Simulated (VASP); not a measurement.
Runs of VASP 6.6.1 on Si. The structure is that of space group P6/mmm (No. 191), or close to it. The cells are those of the table. This isn't the form of Si at room conditions, which is diamond.

```tsv
cell	gap on the mesh (eV)	pressure (GPa)
a = 2.621, b = 2.621, c = 2.281 Å, angles 90.0, 90.0, 120.0°, 1 atom	none	12.7
a = 2.621, b = 2.621, c = 2.836 Å, angles 90.0, 90.0, 120.0°, 1 atom	none	-9.8
a = 2.621, b = 2.621, c = 2.559 Å, angles 90.0, 90.0, 120.0°, 1 atom	none	-4.6
a = 2.621, b = 2.621, c = 2.189 Å, angles 90.0, 90.0, 120.0°, 1 atom	none	(a)
```

Alike in all rows: task single point; level LDA; potentials or basis VASP PAW LDA potentials, release 64 (Si); no spin polarisation; k mesh 24 × 24 × 20; cutoff (eV) 500; smearing gaussian 0.15 eV.

Fill in the values left out.

(a) 23.6.

Caveats: the stress differs along the axes, from 4 to 30 GPa (at least some runs); the stress differs along the axes, from -22 to -4 GPa (at least some runs); the stress differs along the axes, from -11 to -1 GPa (at least some runs); the stress differs along the axes, from 5 to 61 GPa (at least some runs).

A gap of «none» marks levels without a gap at the run's occupations.

Time and hardware: 4 timed runs behind this (LDA single point) needed 23 to 59 s of wall time each, on one MPI rank of Intel Xeon 8481C. Launch command: `mpirun -np 1 vasp_std > vasp.out`. The hosts were shared, so the times are rough.
